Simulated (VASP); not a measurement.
The system is H2Os.

```
H Os
1.0
     2.65239    0.00000    0.00000
     0.00000    2.65239    0.00000
     0.00000    0.00000    4.53070
H Os
2 1
Direct
  0.50000 0.50000 0.85616
  0.00000 0.00000 0.35545
  0.50000 0.50000 0.28674
```

The cell was generated, and may not be a known phase.

| Quantity | Value |
| --- | --- |
| Program | VASP 6.6.1 |
| Task | relaxation of cell and atoms |
| Functional | PBE |
| Potentials or basis | VASP PAW PBE potentials, release 64 (H, Os) |
| Cutoff | 600 eV |
| k mesh | 6 × 6 × 4 |
| Occupations | gaussian, width 0.1 eV |
| Spin | no spin polarisation |

At the start: pressure -10.3 GPa; volume 10.62 Å³/atom.

**Question.** How do energy, volume and symmetry change on relaxing?

**Answer.** Over 25 steps the energy falls by 217.5 meV/atom and the volume is 8.75 Å³/atom (-17.7 %); space group P4mm (No. 99, to 0.1 Å) before and after.

Step by step:
```
step  energy change (eV)  largest force (eV/Å)  pressure (GPa)  volume (Å³)
   1              0.0000                2.2480          -10.27        31.87
   2             -0.5909                0.6496            2.17        28.74
   3             -0.5994                0.1143            0.11        29.03
   4             -0.5995                0.1457            0.49        28.97
   5             -0.6009                0.1225           -0.46        29.04
   6             -0.6012                0.1036           -1.24        29.10
   7             -0.6021                0.0812           -1.24        29.05
   8             -0.6046                0.0677           -1.23        28.88
   9             -0.6086                0.1449           -1.18        28.54
  10             -0.6151                0.2306           -0.94        27.86
  11             -0.6211                0.3161            0.89        26.54
  12             -0.6213                0.2614           -0.02        27.07
  13             -0.6221                0.2504            0.02        27.03
  14             -0.6242                0.2348            0.15        26.92
  15             -0.6278                0.2065            0.44        26.68
  16             -0.6316                0.1723            1.18        26.21
  17             -0.6334                0.1454            0.91        26.26
  18             -0.6374                0.1309            0.09        26.40
  19             -0.6387                0.2831           -1.39        26.69
  20             -0.6392                0.2020           -0.88        26.59
  21             -0.6403                0.1968           -0.74        26.57
  22             -0.6432                0.1825           -0.44        26.50
  23             -0.6475                0.1607            0.23        26.37
  24             -0.6506                0.1407            1.61        26.11
  25             -0.6524                0.0213            0.38        26.24
```

Final structure:
```
H Os
1.0
     2.66528    0.00000    0.00000
     0.00000    2.66528    0.00000
     0.00000    0.00000    3.69456
H Os
2 1
Cartesian
  1.3326 1.3326 3.0831
  0.0000 0.0000 1.4099
  1.3326 1.3326 1.0428
```

Caveat: the k points lie up to 0.43 Å⁻¹ apart in the final cell, too coarse for converged energies and pressures of a metal; the volume moved by over 15 % at a fixed basis, so the end points are rough.

The PBE cell relaxation behind this (3 atoms in its input) took 3.9 min of wall time on one MPI rank of Intel Xeon 8481C. Command: `mpirun -np 1 vasp_std > vasp.out`. The host was shared with other jobs, which can slow a run.
